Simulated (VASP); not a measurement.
# CdSe (P6_3mc) in VASP: settings compared

The runs below take CdSe through relaxation of shape and atoms at fixed volume, with r2SCAN, r2SCAN+rVV10.

All numbers are computed with VASP 6.6.1; they aren't measurements. Logs are shortened: lines on timing, memory, paths and dates and some standing lists are left out, and cuts for length are marked.

**1. The cell of the first run**

It takes space group P6_3mc (No. 186, hexagonal). Conventional cell: a = 4.279 Å, b = 4.279 Å, c = 6.991 Å, α = 90.00°, β = 90.00°, γ = 120.00°. Cd (site symmetry 3m) has 4 Se at 2.62 Å within 3.5 Å. Se (site symmetry 3m) has 4 Cd at 2.62 Å within 3.5 Å.

**2. Relaxation of shape and atoms at fixed volume, r2SCAN (27.71 Å³/atom)**

Input file POSCAR:

```
CdSe
1.0
    4.2789287048      0.0000000000      0.0000000000
   -2.1394643524      3.7056609594      0.0000000000
    0.0000000000      0.0000000000      6.9909803219
Cd Se
2 2
Direct
    0.6666666667      0.3333333333     -0.0001847856
    0.3333333333      0.6666666667      0.4998152144
    0.6666666667      0.3333333333      0.3751847856
    0.3333333333      0.6666666667      0.8751847856
```

Input file INCAR.step1:

```
SYSTEM = CdSe
PREC     = Accurate       ! precision mode
ENCUT    = 550            ! plane-wave cutoff, eV
ISMEAR   = 0              ! smearing method
SIGMA    = 0.05           ! smearing width, eV
LREAL    = .FALSE.        ! projectors in reciprocal space
LASPH    = .TRUE.         ! aspherical terms in the spheres
NELM     = 120            ! most SCF steps
GGA      = PE             ! functional
ALGO     = Normal         ! electronic algorithm
EDIFF    = 1E-5           ! SCF threshold, eV
LWAVE    = .TRUE.         ! write WAVECAR
LCHARG   = .FALSE.        ! write CHGCAR
GGA_COMPAT= .FALSE.      
IBRION   = 2              ! ionic algorithm
ISIF     = 3              ! what is computed and relaxed
EDIFFG   = -0.005         ! ionic threshold
NELMIN   = 4            
NSW      = 100            ! ionic steps
```

Input file INCAR.step2:

```
SYSTEM = CdSe
PREC     = Accurate       ! precision mode
ENCUT    = 550            ! plane-wave cutoff, eV
EDIFF    = 1E-7           ! SCF threshold, eV
ISMEAR   = 0              ! smearing method
SIGMA    = 0.05           ! smearing width, eV
LREAL    = .FALSE.        ! projectors in reciprocal space
LASPH    = .TRUE.         ! aspherical terms in the spheres
NELM     = 120            ! most SCF steps
ALGO     = Normal         ! electronic algorithm
ISIF     = 4              ! what is computed and relaxed
LWAVE    = .FALSE.        ! write WAVECAR
LCHARG   = .FALSE.        ! write CHGCAR
METAGGA  = R2SCAN         ! meta-GGA
LMIXTAU  = .TRUE.       
IBRION   = 2              ! ionic algorithm
NSW      = 60             ! ionic steps
EDIFFG   = -0.01          ! ionic threshold
ISTART   = 1            
GGA_COMPAT= .FALSE.      
NELMIN   = 4
```

Input file KPOINTS:

```
regular mesh
0
G
  6 6 4
  0 0 0
```

Potentials or basis: VASP PAW PBE potentials, release 64 (Cd, Se).

Started as:

```bash
$ cat potpaw_PBE.64/Cd/POTCAR potpaw_PBE.64/Se/POTCAR > POTCAR
$ cp INCAR.step1 INCAR
$ mpirun -np 1 vasp_std > vasp.out
$ cp INCAR.step2 INCAR
$ mpirun -np 1 vasp_std > vasp.out
```

OUTCAR:

```text
SYSTEM = CdSe
   PREC = Accurate
   ENCUT = 550
   EDIFF = 1E-7
   ISMEAR = 0
   LREAL = .FALSE.
   LASPH = .TRUE.
   NELM = 120
   ISIF = 4
   METAGGA = R2SCAN
   IBRION = 2
   NSW = 60
   EDIFFG = -0.01
   ISTART = 1
   NELMIN = 4

 ion  position               nearest neighbor table
   1  0.667  0.333  1.000-   4 2.62   4 2.62   4 2.62   3 2.62
   2  0.333  0.667  0.500-   3 2.62   3 2.62   3 2.62   4 2.62
   3  0.667  0.333  0.375-   2 2.62   2 2.62   2 2.62   1 2.62
   4  0.333  0.667  0.875-   1 2.62   1 2.62   1 2.62   2 2.62

  LATTYP: Found a hexagonal cell.
 ALAT       =     4.2789287048
 C/A-ratio  =     1.6338155656

  Lattice vectors:

 A1 = (   4.2789287048,   0.0000000000,   0.0000000000)
 A2 = (  -2.1394643524,   3.7056609594,   0.0000000000)
 A3 = (   0.0000000000,   0.0000000000,   6.9909803219)

Analysis of symmetry for initial positions (statically):
=====================================================================
 Subroutine PRICEL returns:
 Original cell was already a primitive cell.

 Routine SETGRP: Setting up the symmetry group for a
 hexagonal supercell.

 Subroutine GETGRP returns: Found 12 space group operations
 (whereof  6 operations were pure point group operations)
 out of a pool of 24 trial point group operations.

The static configuration has the point symmetry C_3v.
 The point group associated with its full space group is C_6v.

Analysis of symmetry for dynamics (positions and initial velocities):
=====================================================================
 Subroutine PRICEL returns:
 Original cell was already a primitive cell.

 Routine SETGRP: Setting up the symmetry group for a
 hexagonal supercell.

 Subroutine GETGRP returns: Found 12 space group operations
 (whereof  6 operations were pure point group operations)
 out of a pool of 24 trial point group operations.

The dynamic configuration has the point symmetry C_3v.
 The point group associated with its full space group is C_6v.

 Subroutine INISYM returns: Found 12 space group operations
 (whereof  6 operations are pure point group operations),
 and found     1 'primitive' translations

----------------------------------------------------------------------------------------

                                     Primitive cell

  volume of cell :     110.8508

  direct lattice vectors                    reciprocal lattice vectors
     4.278928705  0.000000000  0.000000000     0.233703356  0.134928696  0.000000000
    -2.139464352  3.705660959  0.000000000     0.000000000  0.269857391  0.000000000
     0.000000000  0.000000000  6.990980322     0.000000000  0.000000000  0.143041455

  length of vectors
     4.278928705  4.278928705  6.990980322     0.269857391  0.269857391  0.143041455

  position of ions in fractional coordinates (direct lattice)
     0.666666667  0.333333333  0.999815214
     0.333333333  0.666666667  0.499815214
     0.666666667  0.333333333  0.375184786
     0.333333333  0.666666667  0.875184786

  ion indices of the primitive-cell ions
   primitive index   ion index
                 1           1
                 2           2
                 3           3
                 4           4

----------------------------------------------------------------------------------------

 KPOINTS: regular mesh

Automatic generation of k-mesh.
 Grid dimensions read from file:
 generate k-points for:    6    6    4

 Generating k-lattice:

  Cartesian coordinates                     Fractional coordinates (reciprocal lattice)
     0.038950559  0.022488116  0.000000000     0.166666667  0.000000000  0.000000000
     0.000000000  0.044976232  0.000000000     0.000000000  0.166666667  0.000000000
     0.000000000  0.000000000  0.035760364     0.000000000  0.000000000  0.250000000

  Length of vectors
     0.044976232  0.044976232  0.035760364

  Shift w.r.t. Gamma in fractional coordinates (k-lattice)
     0.000000000  0.000000000  0.000000000

 Subroutine IBZKPT returns following result:
 ===========================================

 Found     21 irreducible k-points:

 Following reciprocal coordinates:
            Coordinates               Weight
  0.000000  0.000000  0.000000      1.000000
  0.166667  0.000000  0.000000      6.000000
  0.333333  0.000000  0.000000      6.000000
  0.500000  0.000000  0.000000      3.000000
  0.166667  0.166667  0.000000      6.000000
  0.333333  0.166667  0.000000     12.000000
[... 13 lines left out ...]
  0.333333  0.166667  0.500000     12.000000
  0.333333  0.333333  0.500000      2.000000
   k-points           NKPTS =     21   k-points in BZ     NKDIM =     21   number of bands    NBANDS=     22
   number of dos      NEDOS =    301   number of ions     NIONS =      4
   total plane-waves  NPLWV =  69984
   dimension x,y,z NGX =    36 NGY =   36 NGZ =   54
   dimension x,y,z NGXF=    72 NGYF=   72 NGZF=  108
   ions per type =               2   2
   NGX,Y,Z   is equivalent  to a cutoff of  13.99, 13.99, 12.84 a.u.
   NGXF,Y,Z  is equivalent  to a cutoff of  27.97, 27.97, 25.68 a.u.
 SYSTEM =  CdSe
   PREC   = accura    normal or accurate (medium, high low for compatibility)
   ISTART =      1    job   : 0-new  1-cont  2-samecut
   ICHARG =      0    charge: 1-file 2-atom 10-const
   ISPIN  =      1    spin polarized calculation?
   LNONCOLLINEAR =      F non collinear calculations
   LSORBIT =      F    spin-orbit coupling
   LASPH  =      T    aspherical Exc in radial PAW
   ENCUT  =  550.0 eV  40.42 Ry    6.36 a.u.   8.18  8.18 13.37*2*pi/ulx,y,z
   NELM   =    120;   NELMIN=  4; NELMDL=  0     # of ELM steps
   EDIFF  = 0.1E-06   stopping-criterion for ELM
   LREAL  =      F    real-space projection
   EDIFFG = -.1E-01   stopping-criterion for IOM
   NSW    =     60    number of steps for IOM
   IBRION =      2    ionic relax: 0-MD 1-quasi-New 2-CG
   NFREE  =      1    steps in history (QN), initial steepest desc. (CG)
   ISIF   =      4    stress and relaxation
   ISYM   =      2    0-nonsym 1-usesym 2-fastsym
   POTIM  = 0.5000    time-step for ionic-motion
   TEBEG  =    0.0;   TEEND  =   0.0 temperature during run
   PSTRESS=    0.0 pullay stress
   NELECT =      36.0000    total number of electrons
   NUPDOWN=      -1.0000    fix difference up-down
   EMIN   =  10.00;   EMAX   =-10.00  energy-range for DOS
   EFERMI =   0.00;   METHOD = LEGACY
   ISMEAR =     0;   SIGMA  =   0.05  broadening in eV -4-tet -1-fermi 0-gaus
   EFERMI_NEDOS =   21; number of points for ismear=-14 and -15
   IALGO  =     38    algorithm
   IMIX   =      4    mixing-type and parameters
     AMIX     =   0.40;   BMIX     =  1.00
     AMIX_MAG =   1.60;   BMIX_MAG =  1.00
  volume/ion in A,a.u.               =      27.71       187.01
  Fermi-wavevector in a.u.,A,eV,Ry     =   1.125286  2.126481 17.228615  1.266267
  Thomas-Fermi vector in A             =   2.261962
   LORBIT       =      0    0 simple, 1 ext, 2 COOP (PROOUT), +10 PAW based schemes
   METAGGA = R2SCAN    functional components
   LHFCALC =     F    Hartree Fock is set to
   AEXX    =    0.0000 exact exchange contribution
   IVDW    =     0    specifies the selected vdW correction
   LEPSILON=     F    determine dielectric tensor
   LRPA    =     F    only Hartree local field effects (RPA)
 conjugate gradient relaxation of ions
 non-spin polarized calculation
 Gauss-broadening in eV      SIGMA  =   0.05
  energy-cutoff  :      550.00
  volume of cell :      110.85
 maximum number of plane-waves:      3285
 NGX is ok and might be reduce to    36

 number of electron      35.9999988 magnetization

 Free energy of the ion-electron system (eV)
  ---------------------------------------------------
  ext. energy  EPLUGINS =         0.00000000
  ---------------------------------------------------
  free energy    TOTEN  =       -71.79011526 eV

  energy without entropy =      -71.79011526  energy(sigma->0) =      -71.79011526

 E-fermi :   0.9813     XC(G=0):  -9.4925

 val. band max:        0.7708417722   @ k =   0.0000   0.0000   0.0000
 cond. band min:       1.9582858135   @ k =   0.0000   0.0000   0.0000
 fundamental gap:      1.1874440413
 Fermi energy:         0.9813486712

 k-point     1 :       0.0000    0.0000    0.0000
  band No.  band energies     occupation
      1     -12.3469      2.00000
      2     -11.9489      2.00000
      3      -7.4430      2.00000
      4      -7.4345      2.00000
      5      -7.4345      2.00000
      6      -7.3573      2.00000
[... 14 lines left out ...]
     21       7.1545      0.00000
     22       7.1545      0.00000

 k-point     2 :       0.1667    0.0000    0.0000
  band No.  band energies     occupation
      1     -12.2595      2.00000
      2     -11.9098      2.00000
      3      -7.4145      2.00000
      4      -7.4030      2.00000
      5      -7.3642      2.00000
      6      -7.3142      2.00000
[... 14 lines left out ...]
     21       6.4527      0.00000
     22       7.5119      0.00000

 k-point     3 :       0.3333    0.0000    0.0000
  band No.  band energies     occupation
      1     -12.0690      2.00000
      2     -11.8438      2.00000
      3      -7.3655      2.00000
      4      -7.3524      2.00000
      5      -7.2369      2.00000
      6      -7.2244      2.00000
[... 14 lines left out ...]
     21       6.1863      0.00000
     22       7.0847      0.00000

 k-point     4 :       0.5000    0.0000    0.0000
  band No.  band energies     occupation
      1     -11.9549      2.00000
      2     -11.8282      2.00000
      3      -7.3486      2.00000
      4      -7.3352      2.00000
      5      -7.1829      2.00000
      6      -7.1656      2.00000
[... 14 lines left out ...]
     21       5.8396      0.00000
     22       7.4609      0.00000

 k-point     5 :       0.1667    0.1667    0.0000
  band No.  band energies     occupation
      1     -12.1197      2.00000
      2     -11.8580      2.00000
      3      -7.3715      2.00000
      4      -7.3658      2.00000
      5      -7.2610      2.00000
      6      -7.2592      2.00000
[... 342 lines left out ...]
 k-point    19 :       0.1667    0.1667    0.5000
  band No.  band energies     occupation
      1     -11.9835      2.00000
      2     -11.9835      2.00000
      3      -7.3249      2.00000
      4      -7.3249      2.00000
      5      -7.3010      2.00000
      6      -7.3010      2.00000
[... 14 lines left out ...]
     21       6.2239      0.00000
     22       6.2239      0.00000

 k-point    20 :       0.3333    0.1667    0.5000
  band No.  band energies     occupation
      1     -11.8850      2.00000
      2     -11.8850      2.00000
      3      -7.2954      2.00000
      4      -7.2954      2.00000
      5      -7.2616      2.00000
      6      -7.2616      2.00000
[... 14 lines left out ...]
     21       6.5104      0.00000
     22       6.5104      0.00000

 k-point    21 :       0.3333    0.3333    0.5000
  band No.  band energies     occupation
      1     -11.8530      2.00000
      2     -11.8530      2.00000
      3      -7.2713      2.00000
      4      -7.2713      2.00000
      5      -7.2599      2.00000
      6      -7.2599      2.00000
[... 14 lines left out ...]
     21       6.8849      0.00000
     22       6.8849      0.00000

------------------------ aborting loop because EDIFF is reached ----------------------------------------

  FORCE on cell =-STRESS in cart. coord.  units (eV):
  Direction    XX          YY          ZZ          XY          YZ          ZX
  --------------------------------------------------------------------------------------
  -------------------------------------------------------------------------------------
  Total        1.7938556      1.7938556      1.7567851      0.0000000      0.0000000      0.0000000
  in kB       25.9274165     25.9274165     25.3916207      0.0000000      0.0000000      0.0000000
  external PRESSURE =      25.7488179 kB  Pullay stress =       0.0000000 kB

 VOLUME and BASIS-vectors are now :
 -----------------------------------------------------------------------------
  energy-cutoff  :      550.00
  volume of cell :      110.85
      direct lattice vectors                 reciprocal lattice vectors
     4.278928705  0.000000000  0.000000000     0.233703356  0.134928696  0.000000000
    -2.139464352  3.705660959  0.000000000     0.000000000  0.269857391  0.000000000
     0.000000000  0.000000000  6.990980322     0.000000000  0.000000000  0.143041455

 POSITION                                       TOTAL-FORCE (eV/Angst)
 -----------------------------------------------------------------------------------
      2.13946      1.23522      6.98969        -0.000000      0.000000      0.002421
     -0.00000      2.47044      3.49420         0.000000     -0.000000      0.002421
      2.13946      1.23522      2.62291         0.000000     -0.000000     -0.002421
     -0.00000      2.47044      6.11840        -0.000000      0.000000     -0.002421
 -----------------------------------------------------------------------------------
    total drift:                               -0.000000     -0.000000     -0.003126

  FREE ENERGIE OF THE ION-ELECTRON SYSTEM (eV)
  ---------------------------------------------------
  free  energy   TOTEN  =       -71.7901152637 eV

  energy  without entropy=      -71.7901152637  energy(sigma->0) =      -71.79011526

 reached required accuracy - stopping structural energy minimisation
```

Wall time 10 min (1 thread of Oxide Virtual Turin-like, shared host); peak memory 0.26 GiB.

What came out:

```yaml
Free_energy: -71.7901 eV
Pressure_after_relaxing: 2.6 GPa
Band_gap_on_the_k_mesh: 1.19 eV
```

Forces on the atoms (eV/Å):
```
Cd   0.000  0.000  0.002
Cd   0.000  0.000  0.002
Se   0.000  0.000 -0.002
Se   0.000  0.000 -0.002
```

Final structure:
```yaml
crystal:
  lattice:
    - [4.27893, 0.00000, 0.00000]
    - [-2.13946, 3.70566, 0.00000]
    - [0.00000, 0.00000, 6.99098]
  atoms:
    - { symbol: Cd, position: [0.66667, 0.33333, 0.99982] }
    - { symbol: Cd, position: [0.33333, 0.66667, 0.49982] }
    - { symbol: Se, position: [0.66667, 0.33333, 0.37518] }
    - { symbol: Se, position: [0.33333, 0.66667, 0.87518] }
```

Caveat: the relaxation stopped at its first step, so nothing moved; the PAW data sets were made with another functional, which shifts forces and pressure a little.

**3. Relaxation of shape and atoms at fixed volume, r2SCAN+rVV10 (27.84 Å³/atom)**

This run uses another cell than the first one, of 27.84 Å³/atom.

Input file POSCAR:

```
CdSe
1.0
    4.2856106871      0.0000000000      0.0000000000
   -2.1428053435      3.7114477258      0.0000000000
    0.0000000000      0.0000000000      7.0018974487
Cd Se
2 2
Direct
    0.6666666667      0.3333333333     -0.0001847856
    0.3333333333      0.6666666667      0.4998152144
    0.6666666667      0.3333333333      0.3751847856
    0.3333333333      0.6666666667      0.8751847856
```

Input file INCAR.step1:

```
PREC = Accurate ; ENCUT = 550
ISMEAR = 0 ; SIGMA = 0.05
LREAL = F ; LASPH = T
NELM = 120 ; GGA = PE
ALGO = Normal ; EDIFF = 1E-5
LWAVE = T ; LCHARG = F
GGA_COMPAT = F ; IBRION = 2
ISIF = 3 ; EDIFFG = -0.005
NELMIN = 4 ; NSW = 100
```

Input file INCAR.step2:

```
PREC = Accurate ; ENCUT = 550
EDIFF = 1E-7 ; ISMEAR = 0
SIGMA = 0.05 ; LREAL = F
LASPH = T ; NELM = 120
ALGO = Normal ; ISIF = 4
LWAVE = F ; LCHARG = F
METAGGA = R2SCAN ; LMIXTAU = T
LUSE_VDW = T ; IVDW_NL = 2
BPARAM = 11.95 ; CPARAM = 0.0093
IBRION = 2 ; NSW = 60
EDIFFG = -0.01 ; ISTART = 1
GGA_COMPAT = F ; NELMIN = 4
```

Input file KPOINTS:

```
Automatic mesh
0
Gamma
  6 6 4
```

Potentials or basis: VASP PAW PBE potentials, release 64 (Cd, Se).

Started as:

```bash
$ cat potpaw_PBE.64/Cd/POTCAR potpaw_PBE.64/Se/POTCAR > POTCAR
$ cp INCAR.step1 INCAR
$ mpirun -np 1 vasp_std > vasp.out
$ cp INCAR.step2 INCAR
$ mpirun -np 1 vasp_std > vasp.out
```

Run time: 15 min. Hardware: 1 thread of Oxide Virtual Turin-like, shared host; peak memory 0.52 GiB.

The run converged. Its results:

| Property | Result |
| --- | --- |
| Free energy | -70.6272 eV |
| Pressure after relaxing | 1.5 GPa |
| Largest force after relaxing | 0.003 eV/Å |
| Band gap on the k mesh | 1.12 eV |

Forces on the atoms (eV/Å):
```
Cd   0.000  0.000  0.003
Cd   0.000  0.000  0.003
Se   0.000  0.000 -0.003
Se   0.000  0.000 -0.003
```

Final structure:
```yaml
crystal:
  lattice:
    - [4.28561, 0.00000, 0.00000]
    - [-2.14281, 3.71145, 0.00000]
    - [0.00000, 0.00000, 7.00190]
  atoms:
    - { symbol: Cd, position: [0.66667, 0.33333, 0.99982] }
    - { symbol: Cd, position: [0.33333, 0.66667, 0.49982] }
    - { symbol: Se, position: [0.66667, 0.33333, 0.37518] }
    - { symbol: Se, position: [0.33333, 0.66667, 0.87518] }
```

Levels at points of the mesh, in eV from the valence-band top:
| k point | band 15 | band 16 | band 17 | band 18 | band 19 | band 20 | band 21 | band 22 |
| --- | --- | --- | --- | --- | --- | --- | --- | --- |
| (0.00, 0.00, 0.00) | -0.79 | -0.06 | 0.00 | 0.00 | 1.12 | 2.66 | 6.35 | 6.35 |
| (0.50, 0.00, 0.00) | -2.77 | -1.94 | -1.40 | -0.78 | 3.65 | 3.67 | 4.99 | 6.63 |
| (0.00, 0.00, 0.50) | -0.41 | -0.41 | -0.41 | -0.41 | 2.82 | 2.82 | 6.26 | 6.26 |
| (0.50, 0.00, 0.50) | -1.42 | -1.42 | -1.40 | -1.40 | 3.28 | 3.28 | 5.23 | 5.23 |

Caveat: the relaxation stopped at its first step, so nothing moved; the PAW data sets were made with another functional, which shifts forces and pressure a little.
